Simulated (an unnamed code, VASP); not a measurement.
GaN: VASP beside the unnamed code

```
Ga N
1.0
     0.00000    2.24895    2.22646
     2.24895    0.00000    2.22646
     2.24895    2.24895    0.00000
Ga N
1 1
Direct
  0.00000 0.00000 0.00000
  0.25000 0.25000 0.25000
```

Change from the starting cell: uniaxial_z strain -1.0%.

Alike in both runs: task single point; functional r2SCAN; k mesh 10 × 10 × 10; non-collinear spin, spin-orbit coupling.

|  | VASP | unnamed code |
| --- | --- | --- |
| version | VASP 6.6.1 | unnamed code |
| potentials or method | VASP PAW PBE potentials, release 64 (Ga_d, N) | plane waves, PAW |
| plane-wave cutoff (eV) | 520 | 500 |
| occupations | gaussian, width 0.01 eV | fixed |
| valence electrons in the cell | 18 | 18 |

|  | VASP | unnamed code | unnamed code less VASP |
| --- | --- | --- | --- |
| pressure (GPa) | 3.2 | 2.0 | -1.17 |
| traceless stress, the component that is largest in VASP (GPa) | 0.85 | 0.86 | +0.002 |

VASP's potentials were made for PBE, not for r2SCAN.

Time and hardware:

- unnamed code: 10 s of wall time on 1 NVIDIA H100 GPU, with 2 threads of an AMD EPYC 7R13 (Zen 3).

Each run was timed once on a shared host, so it is rough. A run may also have computed things that aren't shown. The unnamed code was a development build.
